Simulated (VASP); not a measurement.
Write the native input for VASP 6.6.1 that does the following.

```yaml
Task: single point
Functional: PBE
Dispersion: D3(BJ)
Potentials_or_basis: VASP PAW PBE potentials, release 64 (S, Sn_d, Zr_sv)
Cutoff: 400 eV
k_mesh: 12 × 12 × 1
Occupations: gaussian, width 0.04 eV
Spin: no spin polarisation
Dipole_correction: yes
Further_INCAR_settings: ALGO = Normal; EDIFF = 1e-06; NBANDS = 34; NELMDL = -8
```

The structure of ZrSnS4 (an interface model) lies in POSCAR:

```
ZrSnS4
1.0
    3.6564276499      0.0000000000      0.0000000000
   -1.8282138249      3.1665592319      0.0000000000
    0.0000000000      0.0000000000     24.0600000000
S Sn Zr
4 1 1
Direct
    0.3333333333      0.6666666667      0.3053919131
    0.6666666667      0.3333333333      0.4289749691
    0.6666666667      0.3333333333      0.5736717435
    0.3333333333      0.6666666667      0.6944850988
    0.0000000000      0.0000000000      0.3671997753
    0.0000000000      0.0000000000      0.6340171487
```

These files were run (other wordings do the same):

INCAR

```
ALGO = Normal
DIPOL = 0.5 0.5 0.501
EDIFF = 1E-6
ENCUT = 400
GGA = PE
GGA_COMPAT = False
IDIPOL = 3
ISIF = 2
ISMEAR = 0
IVDW = 12
LASPH = True
LCHARG = False
LDIPOL = True
LREAL = False
LWAVE = False
NBANDS = 34
NELM = 120
NELMDL = -8
PREC = Accurate
SIGMA = 0.04
```

KPOINTS

```
k-points
0
Gamma
  12 12 1
```

Potentials or basis: VASP PAW PBE potentials, release 64 (S, Sn_d, Zr_sv).

Run with:

```sh
$ cat potpaw_PBE.64/S/POTCAR potpaw_PBE.64/Sn_d/POTCAR potpaw_PBE.64/Zr_sv/POTCAR > POTCAR
$ mpirun -np 1 vasp_std > vasp.out
```

Results of the run:

- Largest force: 0.008 eV/Å
- Band gap on the k mesh: 1.07 eV (least direct gap 1.70 eV)
- Dispersion energy per atom: -0.271 eV

Caveat: spin-orbit coupling is left out, which moves the levels of the heavy elements.

Wall time 3.3 min on 1 thread of Intel(R) Xeon(R) Processor (Emerald Rapids), on a shared host, peak memory 0.36 GiB.
